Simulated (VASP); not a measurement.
Input of a VASP 6.6.1 run:

The input INCAR:

```
SYSTEM = MgAl14N16
PREC     = Accurate       ! precision mode
ENCUT    = 520            ! plane-wave cutoff, eV
EDIFF    = 1E-6           ! SCF threshold, eV
ISMEAR   = -1             ! smearing method
SIGMA    = 0.01           ! smearing width, eV
LREAL    = Auto         
LASPH    = .True.         ! aspherical terms in the spheres
NELM     = 120            ! most SCF steps
ALGO     = Normal         ! electronic algorithm
ISIF     = 2              ! what is computed and relaxed
LWAVE    = .False.        ! write WAVECAR
LCHARG   = .False.        ! write CHGCAR
GGA      = PE             ! functional
NELECT   = 128.0        
NBANDS   = 83             ! bands
GGA_COMPAT= .False.
```

The input KPOINTS:

```
Automatic mesh
0
Gamma
  1 1 1
  0.25 0.25 0.25
```

Contents of POSCAR:

```
MgAl14N16
1.0
    6.2595139100      0.0000000600      0.0000000000
   -3.1297570100      5.4208980300      0.0000000000
    0.0000000000      0.0000000000     10.0348065900
Mg N Al
1 16 14
Direct
    0.3262984062      0.1746005874      0.2728317657
    0.3454175661      0.1556315899      0.4756344786
    0.1596698788      0.3413059940      0.1826367039
    0.3326049266      0.1684648881      0.9503261388
    0.1627864152      0.3383511330      0.7147454149
    0.3478415042      0.6755386209      0.4344056820
    0.1607526526      0.8218361544      0.1918959755
    0.3338852870      0.6775058228      0.9416133650
    0.1610647867      0.8251411419      0.6890420795
    0.8256562247      0.1531085709      0.4344398630
    0.6788989573      0.3399290946      0.1919445066
    0.8234767797      0.1670606873      0.9415719093
    0.6757074926      0.3398217324      0.6891000776
    0.8364460585      0.6643869576      0.4403349442
    0.6691947316      0.8314085480      0.1877019734
    0.8313070547      0.6696798077      0.9410165423
    0.6674118619      0.8334454799      0.6917333122
    0.3217976872      0.1793481403      0.6662802058
    0.1679905269      0.3330440787      0.9947855906
    0.3281329536      0.6619759236      0.2535685145
    0.1734060099      0.8129759987      0.4958981476
    0.3297109980      0.6664196523      0.7504021062
    0.1710971388      0.8447690704      1.0057200315
    0.8392680011      0.1730667031      0.2536058844
    0.6880218030      0.3274909340      0.4958827014
    0.8347073332      0.1714114423      0.7503504858
    0.6562843669      0.3299320428      1.0057287013
    0.8358647467      0.6650851814      0.2500657065
    0.6668889891      0.8340573711      0.4949674870
    0.8333864996      0.6677893460      0.7508177594
    0.6652328863      0.8358116930      1.0014348468
```

Potentials or basis: VASP PAW PBE potentials, release 64 (Mg, N, Al).

Command:

```sh
$ cat potpaw_PBE.64/Mg/POTCAR potpaw_PBE.64/N/POTCAR potpaw_PBE.64/Al/POTCAR > POTCAR
$ mpirun -np 1 vasp_std > vasp.out
```

Question: Predict the largest force.

Answer: 0.292 eV/Å.

Forces in eV/Å, atoms in the order of the input:
```
Mg   0.086 -0.051  0.023
N    0.162 -0.098  0.045
N   -0.236  0.142  0.097
N    0.227 -0.134  0.048
N   -0.246  0.139  0.077
N    0.141 -0.102  0.068
N   -0.122  0.123 -0.070
N    0.180 -0.104  0.008
N   -0.149  0.123  0.004
N    0.149 -0.064  0.071
N   -0.158  0.064 -0.072
N    0.183 -0.097  0.013
N   -0.166  0.085 -0.002
N    0.129 -0.067 -0.178
N   -0.116  0.092  0.028
N    0.168 -0.094 -0.075
N   -0.161  0.107 -0.127
Al   0.102 -0.069 -0.028
Al  -0.120  0.067  0.014
Al   0.119 -0.104 -0.033
Al  -0.080  0.144  0.020
Al   0.099 -0.107 -0.019
Al  -0.115  0.086 -0.003
Al   0.137 -0.076 -0.034
Al  -0.161 -0.005  0.022
Al   0.139 -0.043 -0.017
Al  -0.131  0.051 -0.003
Al   0.059 -0.051  0.057
Al  -0.108  0.057  0.033
Al   0.120 -0.084  0.025
Al  -0.129  0.070  0.011
```

Caveat: the k points lie up to 0.58 Å⁻¹ apart; the cell carries a net charge on a neutralising background, which shifts energy and pressure.

Cost: the PBE single point behind this (31 atoms in its input) needed 6.8 min of wall time on one MPI rank of Intel Xeon 8481C. The host was shared with other jobs, which can slow a run.
